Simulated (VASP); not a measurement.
# C in VASP: relaxation of the atoms with PBE+D3(BJ)

Aim: the relaxation of the atoms of C with PBE+D3(BJ).

Program: VASP 6.6.1. These are calculated values, not measurements. Logs are shortened: lines on timing, memory, paths and dates and some standing lists are left out, and cuts for length are marked.

### Step 1. The cell of the first run

The cell holds a slab with vacuum, 24 atoms: a = 4.930 Å, b = 4.930 Å, c = 23.699 Å, α = 90.00°, β = 90.00°, γ = 120.00°.

### Step 2. Relaxation of the atoms, PBE+D3(BJ)

File INCAR:

```
SYSTEM = C
PREC = Accurate ; ENCUT = 520
EDIFF = 1E-6 ; ISMEAR = 0
SIGMA = 0.05 ; LREAL = Auto
LASPH = .TRUE. ; NELM = 60
ALGO = Normal ; ISIF = 2
LWAVE = .FALSE. ; LCHARG = .FALSE.
LDIPOL = .TRUE. ; IDIPOL = 3
DIPOL = 0.5 0.5 0.500 ; GGA = PE
IVDW = 12 ; IBRION = 2
NSW = 90 ; EDIFFG = -0.03
KPAR = 2
```

File KPOINTS:

```
regular mesh
0
G
  6 6 1
  0 0 0
```

File POSCAR:

```
C
1.0
    4.9300990165      0.0000000000      0.0000000000
   -2.4650495082      4.2695909914      0.0000000000
    0.0000000000      0.0000000000     23.6987123400
C
24
Selective dynamics
Direct
    0.8333333333      0.6666666667      0.3586692761  F F F
    0.8333333333      0.1666666667      0.3586692761  F F F
    0.3333333333      0.6666666667      0.3586692761  F F F
    0.3333333333      0.1666666667      0.3586692761  F F F
    0.6666666667      0.3333333333      0.3587372126  F F F
    0.6666666667      0.8333333333      0.3587372126  F F F
    0.1666666667      0.3333333333      0.3587372126  F F F
    0.1666666667      0.8333333333      0.3587372126  F F F
    0.1666666667      0.8333333333      0.4999660318  T T T
    0.1666666667      0.3333333333      0.4999660318  T T T
    0.6666666667      0.8333333333      0.4999660318  T T T
    0.6666666667      0.3333333333      0.4999660318  T T T
    0.0000000000      0.5000000000      0.5000339682  T T T
    0.0000000000      0.0000000000      0.5000339682  T T T
    0.5000000000      0.5000000000      0.5000339682  T T T
    0.5000000000      0.0000000000      0.5000339682  T T T
    0.5000000000      0.0000000000      0.6412627874  T T T
    0.5000000000      0.5000000000      0.6412627874  T T T
    0.0000000000      0.0000000000      0.6412627874  T T T
    0.0000000000      0.5000000000      0.6412627874  T T T
    0.3333333333      0.6666666667      0.6413307239  T T T
    0.3333333333      0.1666666667      0.6413307239  T T T
    0.8333333333      0.6666666667      0.6413307239  T T T
    0.8333333333      0.1666666667      0.6413307239  T T T
```

Potentials or basis: VASP PAW PBE potentials, release 64 (C).

The run is started by

```bash
cat potpaw_PBE.64/C/POTCAR > POTCAR
mpirun -np 2 vasp_std > vasp.out
```

OUTCAR:

```text
SYSTEM = C
   PREC = Accurate
   ENCUT = 520
   EDIFF = 1E-6
   ISMEAR = 0
   LREAL = Auto
   LASPH = .TRUE.
   NELM = 60
   ISIF = 2
   GGA = PE
   IVDW = 12
   IBRION = 2
   NSW = 90
   EDIFFG = -0.03
 IVDW          = 12

 ion  position               nearest neighbor table
   1  0.833  0.667  0.359-   6 1.42   5 1.42   8 1.42
   2  0.833  0.167  0.359-   5 1.42   6 1.42   7 1.42
   3  0.333  0.667  0.359-   8 1.42   7 1.42   6 1.42
   4  0.333  0.167  0.359-   7 1.42   8 1.42   5 1.42
   5  0.667  0.333  0.359-   2 1.42   1 1.42   4 1.42
   6  0.667  0.833  0.359-   1 1.42   2 1.42   3 1.42
[... 25 lines left out ...]
 A1 = (   4.9300990165,   0.0000000000,   0.0000000000)
 A2 = (  -2.4650495082,   4.2695909914,   0.0000000000)
 A3 = (   0.0000000000,   0.0000000000,  23.6987123400)

Analysis of symmetry for initial positions (statically):
=====================================================================
 Subroutine PRICEL returns following result:

  LATTYP: Found a hexagonal cell.
 ALAT       =     2.4650495082
 C/A-ratio  =     9.6138889952
[... 12 lines left out ...]
 Subroutine GETGRP returns: Found 12 space group operations
 (whereof  6 operations were pure point group operations)
 out of a pool of 24 trial point group operations.

The static configuration has the point symmetry C_3v.
 The point group associated with its full space group is D_3d.

Analysis of symmetry for dynamics (positions and initial velocities):
=====================================================================
 Subroutine PRICEL returns following result:

  LATTYP: Found a hexagonal cell.
 ALAT       =     2.4650495082
 C/A-ratio  =     9.6138889952
[... 12 lines left out ...]
 Subroutine GETGRP returns: Found 12 space group operations
 (whereof  6 operations were pure point group operations)
 out of a pool of 24 trial point group operations.

The dynamic configuration has the point symmetry C_3v.
 The point group associated with its full space group is D_3d.

Analysis of constrained symmetry for selective dynamics:
=====================================================================
 Subroutine PRICEL returns following result:

  LATTYP: Found a hexagonal cell.
 ALAT       =     2.4650495082
 C/A-ratio  =     9.6138889952
[... 12 lines left out ...]
 Subroutine GETGRP returns: Found  6 space group operations
 (whereof  6 operations were pure point group operations)
 out of a pool of 24 trial point group operations.

The constrained configuration has the point symmetry C_3v.

 Subroutine INISYM returns: Found  6 space group operations
 (whereof  6 operations are pure point group operations),
 and found     4 'primitive' translations

----------------------------------------------------------------------------------------

                                     Primitive cell

  volume of cell :     124.7115

  direct lattice vectors                    reciprocal lattice vectors
     2.465049508  0.000000000  0.000000000     0.405671365  0.234214472  0.000000000
    -1.232524754  2.134795496  0.000000000     0.000000000  0.468428944  0.000000000
     0.000000000  0.000000000 23.698712340     0.000000000  0.000000000  0.042196385

  length of vectors
     2.465049508  2.465049508 23.698712340     0.468428944  0.468428944  0.042196385

  position of ions in fractional coordinates (direct lattice)
     0.666666667  0.333333333  0.358669276
     0.333333333  0.666666667  0.358737213
     0.333333333  0.666666667  0.499966032
     0.000000000  1.000000000  0.500033968
     0.000000000  1.000000000  0.641262787
     0.666666667  0.333333333  0.641330724

  ion indices of the primitive-cell ions
   primitive index   ion index
                 1           1
                 2           6
                 3          11
                 4          13
                 5          20
                 6          23

----------------------------------------------------------------------------------------

 KPOINTS: regular mesh

Automatic generation of k-mesh.
 Grid dimensions read from file:
 generate k-points for:    6    6    1

 Generating k-lattice:

  Cartesian coordinates                     Fractional coordinates (reciprocal lattice)
     0.033805947  0.019517873  0.000000000     0.166666667  0.000000000  0.000000000
     0.000000000  0.039035745  0.000000000     0.000000000  0.166666667  0.000000000
     0.000000000  0.000000000  0.042196385     0.000000000  0.000000000  1.000000000

  Length of vectors
     0.039035745  0.039035745  0.042196385

  Shift w.r.t. Gamma in fractional coordinates (k-lattice)
     0.000000000  0.000000000  0.000000000

 Subroutine IBZKPT returns following result:
 ===========================================

 Found      7 irreducible k-points:

 Following reciprocal coordinates:
            Coordinates               Weight
  0.000000  0.000000  0.000000      1.000000
  0.166667 -0.000000  0.000000      6.000000
  0.333333 -0.000000  0.000000      6.000000
  0.500000  0.000000  0.000000      3.000000
  0.166667  0.166667  0.000000      6.000000
  0.333333  0.166667  0.000000     12.000000
  0.333333  0.333333  0.000000      2.000000
   k-points           NKPTS =      7   k-points in BZ     NKDIM =      7   number of bands    NBANDS=     61
   number of dos      NEDOS =    301   number of ions     NIONS =     24
   total plane-waves  NPLWV = 288000
   dimension x,y,z NGX =    40 NGY =   40 NGZ =  180
   dimension x,y,z NGXF=    80 NGYF=   80 NGZF=  360
   ions per type =              24
   NGX,Y,Z   is equivalent  to a cutoff of  13.49, 13.49, 12.63 a.u.
   NGXF,Y,Z  is equivalent  to a cutoff of  26.98, 26.98, 25.25 a.u.
 SYSTEM =  C
   PREC   = accura    normal or accurate (medium, high low for compatibility)
   ISTART =      0    job   : 0-new  1-cont  2-samecut
   ICHARG =      2    charge: 1-file 2-atom 10-const
   ISPIN  =      1    spin polarized calculation?
   LNONCOLLINEAR =      F non collinear calculations
   LSORBIT =      F    spin-orbit coupling
   LASPH  =      T    aspherical Exc in radial PAW
   ENCUT  =  520.0 eV  38.22 Ry    6.18 a.u.   9.17  9.17 44.06*2*pi/ulx,y,z
   NELM   =     60;   NELMIN=  2; NELMDL= -5     # of ELM steps
   EDIFF  = 0.1E-05   stopping-criterion for ELM
   LREAL  =      T    real-space projection
   EDIFFG = -.3E-01   stopping-criterion for IOM
   NSW    =     90    number of steps for IOM
   IBRION =      2    ionic relax: 0-MD 1-quasi-New 2-CG
   NFREE  =      1    steps in history (QN), initial steepest desc. (CG)
   ISIF   =      2    stress and relaxation
   ISYM   =      2    0-nonsym 1-usesym 2-fastsym
   POTIM  = 0.5000    time-step for ionic-motion
   TEBEG  =    0.0;   TEEND  =   0.0 temperature during run
   PSTRESS=    0.0 pullay stress
   NELECT =      96.0000    total number of electrons
   NUPDOWN=      -1.0000    fix difference up-down
   EMIN   =  10.00;   EMAX   =-10.00  energy-range for DOS
   EFERMI =   0.00;   METHOD = LEGACY
   ISMEAR =     0;   SIGMA  =   0.05  broadening in eV -4-tet -1-fermi 0-gaus
   EFERMI_NEDOS =   21; number of points for ismear=-14 and -15
   IALGO  =     38    algorithm
   IMIX   =      4    mixing-type and parameters
     AMIX     =   0.40;   BMIX     =  1.00
     AMIX_MAG =   1.60;   BMIX_MAG =  1.00
  volume/ion in A,a.u.               =      20.79       140.27
  Fermi-wavevector in a.u.,A,eV,Ry     =   0.945169  1.786111 12.154701  0.893345
  Thomas-Fermi vector in A             =   2.073045
   LORBIT       =      0    0 simple, 1 ext, 2 COOP (PROOUT), +10 PAW based schemes
   GGA     = PE    functional components
   LHFCALC =     F    Hartree Fock is set to
   AEXX    =    0.0000 exact exchange contribution
   IVDW    =    12    specifies the selected vdW correction
   LEPSILON=     F    determine dielectric tensor
   LRPA    =     F    only Hartree local field effects (RPA)
 conjugate gradient relaxation of ions
 non-spin polarized calculation
 Gauss-broadening in eV      SIGMA  =   0.05
  energy-cutoff  :      520.00
  volume of cell :      498.85
 maximum number of plane-waves:     13486
 NGX is ok and might be reduce to    40

 dipolmoment           0.000000      0.000000     -0.000003 electrons x Angstroem

 number of electron      95.9999996 magnetization

 dipolmoment           0.000000      0.000000      0.000003 electrons x Angstroem

 Free energy of the ion-electron system (eV)
  ---------------------------------------------------
  ext. energy  EPLUGINS =         0.00000000
  ---------------------------------------------------
  free energy    TOTEN  =      -221.16592754 eV

  energy without entropy =     -221.16288454  energy(sigma->0) =     -221.16440604

 E-fermi :  -0.4678     XC(G=0):  -4.7389

 val. band max:       -0.4764368127   @ k =   0.3333   0.3333   0.0000
 cond. band min:      -0.4592353580   @ k =   0.3333   0.3333   0.0000
 fundamental gap:      0.0172014548
 Fermi energy:        -0.4678360854

 k-point     1 :       0.0000    0.0000    0.0000
  band No.  band energies     occupation
      1     -20.0924      2.00000
      2     -19.9853      2.00000
      3     -19.8767      2.00000
      4     -14.7792      2.00000
      5     -14.7792      2.00000
      6     -14.7792      2.00000
[... 430 lines left out ...]
     59       5.9131      0.00000
     60       5.9196      0.00000
 [bands above 60 left out]

------------------------ aborting loop because EDIFF is reached ----------------------------------------

 vacuum level on the upper side and lower side of the slab       (xc-potential included)        -0.121        -0.120

 Edisp (eV)   -3.16383

 E8    (eV) :    -0.9298

  FORCE on cell =-STRESS in cart. coord.  units (eV):
  Direction    XX          YY          ZZ          XY          YZ          ZX
  --------------------------------------------------------------------------------------
  -------------------------------------------------------------------------------------
  Total       0.95857     0.95857     0.09925     0.00000     0.00000    -0.00000
  in kB       3.07871     3.07871     0.31875     0.00000     0.00000    -0.00000
  external pressure =        2.16 kB  Pullay stress =        0.00 kB

 VOLUME and BASIS-vectors are now :
 -----------------------------------------------------------------------------
  energy-cutoff  :      520.00
  volume of cell :      498.85
      direct lattice vectors                 reciprocal lattice vectors
     4.930099016  0.000000000  0.000000000     0.202835683  0.117107236  0.000000000
    -2.465049508  4.269590991  0.000000000     0.000000000  0.234214472  0.000000000
     0.000000000  0.000000000 23.698712340     0.000000000  0.000000000  0.042196385

 POSITION                                       TOTAL-FORCE (eV/Angst)
 -----------------------------------------------------------------------------------
      2.46505      2.84639      8.50000        -0.000000     -0.000000      0.007636
      3.69757      0.71160      8.50000         0.000000     -0.000000      0.007636
     -0.00000      2.84639      8.50000        -0.000000     -0.000000      0.007636
      1.23252      0.71160      8.50000        -0.000000     -0.000000      0.007636
      2.46505      1.42320      8.50161        -0.000000     -0.000000     -0.016361
      1.23252      3.55799      8.50161         0.000000     -0.000000     -0.016361
[... 16 lines left out ...]
      2.46505      2.84639     15.19871         0.000000     -0.000000     -0.007403
      3.69757      0.71160     15.19871         0.000000     -0.000000     -0.007403
 -----------------------------------------------------------------------------------
    total drift:                                0.000000      0.000000     -0.006854

  FREE ENERGIE OF THE ION-ELECTRON SYSTEM (eV)
  ---------------------------------------------------
  free  energy   TOTEN  =      -224.3297579442 eV

  energy  without entropy=     -224.3267149424  energy(sigma->0) =     -224.32823644

 reached required accuracy - stopping structural energy minimisation

 vacuum level on the upper side and lower side of the slab         3.727         3.728
```

It took 5.8 min on 2 MPI ranks of Intel Xeon Platinum 8559C (Emerald Rapids), shared host; peak memory 0.6 GiB.

Results:

| Quantity | Value |
| --- | --- |
| Free energy | -224.3298 eV |
| Dispersion energy per atom | -0.132 eV |

Final structure:
```yaml
crystal:
  lattice:
    - [4.93010, 0.00000, 0.00000]
    - [-2.46505, 4.26959, 0.00000]
    - [0.00000, 0.00000, 23.69871]
  atoms:
    - { symbol: C, position: [0.83333, 0.66667, 0.35867] }
    - { symbol: C, position: [0.83333, 0.16667, 0.35867] }
    - { symbol: C, position: [0.33333, 0.66667, 0.35867] }
    - { symbol: C, position: [0.33333, 0.16667, 0.35867] }
    - { symbol: C, position: [0.66667, 0.33333, 0.35874] }
    - { symbol: C, position: [0.66667, 0.83333, 0.35874] }
    - { symbol: C, position: [0.16667, 0.33333, 0.35874] }
    - { symbol: C, position: [0.16667, 0.83333, 0.35874] }
    - { symbol: C, position: [0.16667, 0.83333, 0.49997] }
    - { symbol: C, position: [0.16667, 0.33333, 0.49997] }
    - { symbol: C, position: [0.66667, 0.83333, 0.49997] }
    - { symbol: C, position: [0.66667, 0.33333, 0.49997] }
    - { symbol: C, position: [0.00000, 0.50000, 0.50003] }
    - { symbol: C, position: [0.00000, 0.00000, 0.50003] }
    - { symbol: C, position: [0.50000, 0.50000, 0.50003] }
    - { symbol: C, position: [0.50000, 0.00000, 0.50003] }
    - { symbol: C, position: [0.50000, 0.00000, 0.64126] }
    - { symbol: C, position: [0.50000, 0.50000, 0.64126] }
    - { symbol: C, position: [0.00000, 0.00000, 0.64126] }
    - { symbol: C, position: [0.00000, 0.50000, 0.64126] }
    - { symbol: C, position: [0.33333, 0.66667, 0.64133] }
    - { symbol: C, position: [0.33333, 0.16667, 0.64133] }
    - { symbol: C, position: [0.83333, 0.66667, 0.64133] }
    - { symbol: C, position: [0.83333, 0.16667, 0.64133] }
```

Caveat: the relaxation stopped at its first step, so nothing moved.
